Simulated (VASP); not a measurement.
# Y3F2 (P6/mmm) in VASP: notebook

The runs below take Y3F2 through single point, with PBE.

Everything below comes from runs of VASP 6.6.1. Logs are shortened: lines on timing, memory, paths and dates and some standing lists are left out, and cuts for length are marked.

### 1 The cell of the first run

Symmetry: P6/mmm, No. 191, hexagonal system. Conventional cell: a = 6.415 Å, b = 6.415 Å, c = 4.301 Å, α = 90.00°, β = 90.00°, γ = 120.00°. Y (site symmetry -6m2) has 2 F at 2.15 Å within 2.8 Å. Y (site symmetry 6/mmm) has 8 Y at 3.70 to 4.30 Å and 12 F at 4.28 Å within 4.9 Å. F (site symmetry -6m2) has 2 Y at 2.15 Å within 2.8 Å.

The cell was generated, and may not be a known phase.

### 2 Single point, PBE

INCAR

```
SYSTEM = Y3F2
ALGO     = Normal         ! electronic algorithm
EDIFF    = 1E-6           ! SCF threshold, eV
ENCUT    = 600            ! plane-wave cutoff, eV
GGA      = PE             ! functional
GGA_COMPAT= .False.      
ISIF     = 2              ! what is computed and relaxed
ISMEAR   = 0              ! smearing method
LASPH    = .True.         ! aspherical terms in the spheres
LCHARG   = .False.        ! write CHGCAR
LREAL    = .False.        ! projectors in reciprocal space
LWAVE    = .False.        ! write WAVECAR
NBANDS   = 32             ! bands
NELM     = 120            ! most SCF steps
PREC     = Accurate       ! precision mode
SIGMA    = 0.2            ! smearing width, eV
```

KPOINTS

```
k-points
0
Gamma
  4 4 3
  0 0 0
```

POSCAR

```
Y3F2
1.0
    6.4145944566     -0.0000000040      0.0000000000
   -3.2072972249      5.5552017564      0.0000000000
    0.0000000000      0.0000000000      4.3011279885
Y F
3 2
Direct
    0.3333333333      0.6666666667      0.0000000000
    0.6666666667      0.3333333333      0.0000000000
    0.0000000000      0.0000000000      0.0000000000
    0.3333333333      0.6666666667      0.5000000000
    0.6666666667      0.3333333333      0.5000000000
```

Potentials or basis: VASP PAW PBE potentials, release 64 (Y_sv, F).

Launch:

```
> cat potpaw_PBE.64/Y_sv/POTCAR potpaw_PBE.64/F/POTCAR > POTCAR
> mpirun -np 1 vasp_std > vasp.out
```

OUTCAR:

```text
SYSTEM = Y3F2
   EDIFF = 1E-6
   ENCUT = 600
   GGA = PE
   ISIF = 2
   ISMEAR = 0
   LASPH = .True.
   LREAL = .False.
   NELM = 120
   PREC = Accurate

 ion  position               nearest neighbor table
   1  0.333  0.667  0.000-   4 2.15   4 2.15   2 3.70   2 3.70   3 3.70   3 3.70   3 3.70   2 3.70

   2  0.667  0.333  0.000-   5 2.15   5 2.15   1 3.70   1 3.70   3 3.70   3 3.70   3 3.70   1 3.70

   3  0.000  0.000  0.000-   1 3.70   2 3.70   2 3.70   1 3.70   2 3.70   1 3.70
   4  0.333  0.667  0.500-   1 2.15   1 2.15
   5  0.667  0.333  0.500-   2 2.15   2 2.15

  LATTYP: Found a hexagonal cell.
 ALAT       =     6.4145944566
 C/A-ratio  =     0.6705222002

  Lattice vectors:

 A1 = (   6.4145944566,  -0.0000000040,   0.0000000000)
 A2 = (  -3.2072972249,   5.5552017564,   0.0000000000)
 A3 = (   0.0000000000,   0.0000000000,   4.3011279885)

Analysis of symmetry for initial positions (statically):
=====================================================================
 Subroutine PRICEL returns:
 Original cell was already a primitive cell.

 Routine SETGRP: Setting up the symmetry group for a
 hexagonal supercell.

 Subroutine GETGRP returns: Found 24 space group operations
 (whereof 24 operations were pure point group operations)
 out of a pool of 24 trial point group operations.

The static configuration has the point symmetry D_6h.

Analysis of symmetry for dynamics (positions and initial velocities):
=====================================================================
 Subroutine PRICEL returns:
 Original cell was already a primitive cell.

 Routine SETGRP: Setting up the symmetry group for a
 hexagonal supercell.

 Subroutine GETGRP returns: Found 24 space group operations
 (whereof 24 operations were pure point group operations)
 out of a pool of 24 trial point group operations.

The dynamic configuration has the point symmetry D_6h.

 Subroutine INISYM returns: Found 24 space group operations
 (whereof 24 operations are pure point group operations),
 and found     1 'primitive' translations

----------------------------------------------------------------------------------------

                                     Primitive cell

  volume of cell :     153.2680

  direct lattice vectors                    reciprocal lattice vectors
     6.414594457 -0.000000004  0.000000000     0.155894501  0.090005732  0.000000000
    -3.207297225  5.555201756  0.000000000     0.000000000  0.180011464  0.000000000
     0.000000000  0.000000000  4.301127989     0.000000000  0.000000000  0.232497150

  length of vectors
     6.414594457  6.414594457  4.301127989     0.180011464  0.180011464  0.232497150

  position of ions in fractional coordinates (direct lattice)
     0.333333333  0.666666667  0.000000000
     0.666666667  0.333333333  0.000000000
     0.000000000  0.000000000  0.000000000
     0.333333333  0.666666667  0.500000000
     0.666666667  0.333333333  0.500000000

  ion indices of the primitive-cell ions
   primitive index   ion index
                 1           1
                 2           2
                 3           3
                 4           4
                 5           5

----------------------------------------------------------------------------------------

 KPOINTS: k-points

Automatic generation of k-mesh.
 Grid dimensions read from file:
 generate k-points for:    4    4    3

 Generating k-lattice:

  Cartesian coordinates                     Fractional coordinates (reciprocal lattice)
     0.038973625  0.022501433  0.000000000     0.250000000 -0.000000000  0.000000000
     0.000000000  0.045002866  0.000000000     0.000000000  0.250000000  0.000000000
     0.000000000  0.000000000  0.077499050     0.000000000  0.000000000  0.333333333

  Length of vectors
     0.045002866  0.045002866  0.077499050

  Shift w.r.t. Gamma in fractional coordinates (k-lattice)
     0.000000000  0.000000000  0.000000000

 Subroutine IBZKPT returns following result:
 ===========================================

 Found      8 irreducible k-points:

 Following reciprocal coordinates:
            Coordinates               Weight
  0.000000  0.000000  0.000000      1.000000
  0.250000  0.000000  0.000000      6.000000
  0.500000  0.000000  0.000000      3.000000
  0.250000  0.250000  0.000000      6.000000
  0.000000  0.000000  0.333333      2.000000
  0.250000  0.000000  0.333333     12.000000
  0.500000  0.000000  0.333333      6.000000
  0.250000  0.250000  0.333333     12.000000
   k-points           NKPTS =      8   k-points in BZ     NKDIM =      8   number of bands    NBANDS=     32
   number of dos      NEDOS =    301   number of ions     NIONS =      5
   total plane-waves  NPLWV = 104976
   dimension x,y,z NGX =    54 NGY =   54 NGZ =   36
   dimension x,y,z NGXF=   108 NGYF=  108 NGZF=   72
   ions per type =               3   2
   NGX,Y,Z   is equivalent  to a cutoff of  14.00, 14.00, 13.91 a.u.
   NGXF,Y,Z  is equivalent  to a cutoff of  27.99, 27.99, 27.83 a.u.
 SYSTEM =  Y3F2
   PREC   = accura    normal or accurate (medium, high low for compatibility)
   ISTART =      0    job   : 0-new  1-cont  2-samecut
   ICHARG =      2    charge: 1-file 2-atom 10-const
   ISPIN  =      1    spin polarized calculation?
   LNONCOLLINEAR =      F non collinear calculations
   LSORBIT =      F    spin-orbit coupling
   LASPH  =      T    aspherical Exc in radial PAW
   ENCUT  =  600.0 eV  44.10 Ry    6.64 a.u.  12.81 12.81  8.59*2*pi/ulx,y,z
   NELM   =    120;   NELMIN=  2; NELMDL= -5     # of ELM steps
   EDIFF  = 0.1E-05   stopping-criterion for ELM
   LREAL  =      F    real-space projection
   EDIFFG = 0.1E-04   stopping-criterion for IOM
   NSW    =      0    number of steps for IOM
   IBRION =     -1    ionic relax: 0-MD 1-quasi-New 2-CG
   NFREE  =      0    steps in history (QN), initial steepest desc. (CG)
   ISIF   =      2    stress and relaxation
   ISYM   =      2    0-nonsym 1-usesym 2-fastsym
   POTIM  = 0.5000    time-step for ionic-motion
   TEBEG  =    0.0;   TEEND  =   0.0 temperature during run
   PSTRESS=    0.0 pullay stress
   NELECT =      47.0000    total number of electrons
   NUPDOWN=      -1.0000    fix difference up-down
   EMIN   =  10.00;   EMAX   =-10.00  energy-range for DOS
   EFERMI =   0.00;   METHOD = LEGACY
   ISMEAR =     0;   SIGMA  =   0.20  broadening in eV -4-tet -1-fermi 0-gaus
   EFERMI_NEDOS =   21; number of points for ismear=-14 and -15
   IALGO  =     38    algorithm
   IMIX   =      4    mixing-type and parameters
     AMIX     =   0.40;   BMIX     =  1.00
     AMIX_MAG =   1.60;   BMIX_MAG =  1.00
  volume/ion in A,a.u.               =      30.65       206.86
  Fermi-wavevector in a.u.,A,eV,Ry     =   1.103969  2.086199 16.582075  1.218748
  Thomas-Fermi vector in A             =   2.240435
   LORBIT       =      0    0 simple, 1 ext, 2 COOP (PROOUT), +10 PAW based schemes
   GGA     = PE    functional components
   LHFCALC =     F    Hartree Fock is set to
   AEXX    =    0.0000 exact exchange contribution
   IVDW    =     0    specifies the selected vdW correction
   LEPSILON=     F    determine dielectric tensor
   LRPA    =     F    only Hartree local field effects (RPA)
 non-spin polarized calculation
 Gauss-broadening in eV      SIGMA  =   0.20
  energy-cutoff  :      600.00
  volume of cell :      153.27
 maximum number of plane-waves:      5142
 NGX is ok and might be reduce to    54

 number of electron      46.9999997 magnetization

 Free energy of the ion-electron system (eV)
  ---------------------------------------------------
  ext. energy  EPLUGINS =         0.00000000
  ---------------------------------------------------
  free energy    TOTEN  =       -30.88585953 eV

  energy without entropy =      -30.74680990  energy(sigma->0) =      -30.81633471

 E-fermi :   2.1576     XC(G=0):  -8.1992

 val. band max:        2.1488366308   @ k =   0.2500   0.0000   0.0000
 cond. band min:       2.1690191303   @ k =   0.5000   0.0000   0.0000
 fundamental gap:      0.0201824995
 Fermi energy:         2.1575715452

 k-point     1 :       0.0000    0.0000    0.0000
  band No.  band energies     occupation
      1     -41.7311      2.00000
      2     -41.3482      2.00000
      3     -41.3281      2.00000
      4     -23.3744      2.00000
      5     -23.3494      2.00000
      6     -21.7815      2.00000
[... 24 lines left out ...]
     31       3.6964      0.00000
     32       3.6964      0.00000

 k-point     2 :       0.2500    0.0000    0.0000
  band No.  band energies     occupation
      1     -41.7309      2.00000
      2     -41.3459      2.00000
      3     -41.3307      2.00000
      4     -23.3712      2.00000
      5     -23.3526      2.00000
      6     -21.7805      2.00000
[... 24 lines left out ...]
     31       4.2794      0.00000
     32       4.3738      0.00000

 k-point     3 :       0.5000    0.0000    0.0000
  band No.  band energies     occupation
      1     -41.7307      2.00000
      2     -41.3419      2.00000
      3     -41.3349      2.00000
      4     -23.3661      2.00000
      5     -23.3577      2.00000
      6     -21.7796      2.00000
[... 24 lines left out ...]
     31       4.8205      0.00000
     32       4.8864      0.00000

 k-point     4 :       0.2500    0.2500    0.0000
  band No.  band energies     occupation
      1     -41.7307      2.00000
      2     -41.3418      2.00000
      3     -41.3350      2.00000
      4     -23.3661      2.00000
      5     -23.3577      2.00000
      6     -21.7796      2.00000
[... 24 lines left out ...]
     31       4.5676      0.00000
     32       4.8058      0.00000

 k-point     5 :       0.0000    0.0000    0.3333
  band No.  band energies     occupation
      1     -41.7299      2.00000
      2     -41.3402      2.00000
      3     -41.3201      2.00000
      4     -24.2762      2.00000
      5     -24.2442      2.00000
      6     -21.8101      2.00000
[... 24 lines left out ...]
     31       4.1792      0.00000
     32       4.1792      0.00000

 k-point     6 :       0.2500    0.0000    0.3333
  band No.  band energies     occupation
      1     -41.7297      2.00000
      2     -41.3378      2.00000
      3     -41.3228      2.00000
      4     -24.2721      2.00000
      5     -24.2483      2.00000
      6     -21.8101      2.00000
[... 24 lines left out ...]
     31       4.4457      0.00000
     32       4.5132      0.00000

 k-point     7 :       0.5000    0.0000    0.3333
  band No.  band energies     occupation
      1     -41.7294      2.00000
      2     -41.3339      2.00000
      3     -41.3270      2.00000
      4     -24.2655      2.00000
      5     -24.2548      2.00000
      6     -21.8102      2.00000
[... 24 lines left out ...]
     31       4.9372      0.00000
     32       5.1005      0.00000

 k-point     8 :       0.2500    0.2500    0.3333
  band No.  band energies     occupation
      1     -41.7294      2.00000
      2     -41.3338      2.00000
      3     -41.3270      2.00000
      4     -24.2655      2.00000
      5     -24.2548      2.00000
      6     -21.8102      2.00000
[... 24 lines left out ...]
     31       4.6441      0.00000
     32       5.1345      0.00000

------------------------ aborting loop because EDIFF is reached ----------------------------------------

  FORCE on cell =-STRESS in cart. coord.  units (eV):
  Direction    XX          YY          ZZ          XY          YZ          ZX
  --------------------------------------------------------------------------------------
  -------------------------------------------------------------------------------------
  Total        0.2601029      0.2601029      0.0526640     -0.0000000      0.0000000      0.0000000
  in kB        2.7189700      2.7189700      0.5505196     -0.0000000      0.0000000      0.0000000
  external PRESSURE =       1.9961532 kB  Pullay stress =       0.0000000 kB

 VOLUME and BASIS-vectors are now :
 -----------------------------------------------------------------------------
  energy-cutoff  :      600.00
  volume of cell :      153.27
      direct lattice vectors                 reciprocal lattice vectors
     6.414594457 -0.000000004  0.000000000     0.155894501  0.090005732  0.000000000
    -3.207297225  5.555201756  0.000000000     0.000000000  0.180011464  0.000000000
     0.000000000  0.000000000  4.301127989     0.000000000  0.000000000  0.232497150

 POSITION                                       TOTAL-FORCE (eV/Angst)
 -----------------------------------------------------------------------------------
      0.00000      3.70347      0.00000        -0.000000     -0.000000     -0.000000
      3.20730      1.85173      0.00000        -0.000000      0.000000      0.000000
      0.00000      0.00000      0.00000         0.000000      0.000000      0.000000
      0.00000      3.70347      2.15056        -0.000000      0.000000      0.000000
      3.20730      1.85173      2.15056         0.000000     -0.000000      0.000000
 -----------------------------------------------------------------------------------
    total drift:                               -0.000000      0.000000      0.000000

  FREE ENERGIE OF THE ION-ELECTRON SYSTEM (eV)
  ---------------------------------------------------
  free  energy   TOTEN  =       -30.8858595251 eV

  energy  without entropy=      -30.7468099034  energy(sigma->0) =      -30.81633471
```

Wall time 2.7 min (1 thread of Intel Xeon (Emerald Rapids), shared host); peak memory 0.33 GiB.

Results:

```yaml
Free_energy: -30.8859 eV
Pressure: 0.2 GPa
Band_gap_on_the_k_mesh: zero (an odd number of electrons rules out a gap without spin polarisation)
```

Levels at points of the mesh, in eV from the Fermi level:
| k point | band 21 | band 22 | band 23 | band 24 | band 25 | band 26 |
| --- | --- | --- | --- | --- | --- | --- |
| (0.00, 0.00, 0.00) | -3.76 | -0.39 | -0.13 | -0.13 | 0.13 | 0.13 |
| (0.50, 0.00, 0.00) | -2.32 | -1.92 | -1.39 | 0.01 | 0.13 | 0.17 |

Caveat: the k points lie up to 0.49 Å⁻¹ apart, too coarse for converged energies and pressures of a metal.

### 3 Single point, PBE

This run uses another cell than the first one, of 28.10 Å³/atom.

INCAR

```
PREC = Accurate
ENCUT = 600
EDIFF = 1E-6
ISMEAR = 0
SIGMA = 0.2
LREAL = F
LASPH = T
NELM = 120
ALGO = Normal
ISIF = 2
LWAVE = F
LCHARG = F
GGA = PE
NBANDS = 32
GGA_COMPAT = F
```

KPOINTS

```
regular mesh
0
Gamma
  3 3 4
```

POSCAR

```
Y3F2
1.0
    5.9439583926     -0.0000000030      0.0000000000
   -2.9719791937      5.1476189685      0.0000000000
    0.0000000000      0.0000000000      4.5912425618
Y F
3 2
Direct
    0.5000000000      0.0000000000      0.5000000000
    0.0000000000      0.5000000000      0.5000000000
    0.5000000000      0.5000000000      0.5000000000
    0.0000000000      0.0000000000      0.5000000000
    0.0000000000      0.0000000000      0.0000000000
```

Potentials or basis: VASP PAW PBE potentials, release 64 (Y_sv, F).

Launch:

```
> cat potpaw_PBE.64/Y_sv/POTCAR potpaw_PBE.64/F/POTCAR > POTCAR
> mpirun -np 1 vasp_std > vasp.out
```

Run time: 96 s. Hardware: 1 thread of Intel Xeon 8481C, shared host; peak memory 0.31 GiB.

It converged, with:

| Property | Result |
| --- | --- |
| Free energy | -23.8474 eV |
| Pressure | 0.1 GPa |
| Band gap on the k mesh | zero (an odd number of electrons rules out a gap without spin polarisation) |

Stress tensor (GPa, compression positive):
```
 0.22  0.00  0.00
 0.00  0.22  0.00
 0.00  0.00 -0.21
```

Levels at points of the mesh, in eV from the Fermi level:
| k point | band 22 | band 23 | band 24 | band 25 | band 26 | band 27 |
| --- | --- | --- | --- | --- | --- | --- |
| (0.00, 0.00, 0.00) | -0.92 | -0.92 | -0.75 | -0.66 | 0.08 | 1.00 |
| (0.00, 0.00, 0.50) | -1.49 | -0.82 | -0.82 | 0.02 | 0.14 | 0.75 |

Caveat: the k points lie up to 0.41 Å⁻¹ apart, too coarse for converged energies and pressures of a metal.

The gap in the log of VASP goes by the Fermi energy; the results here count the filled bands.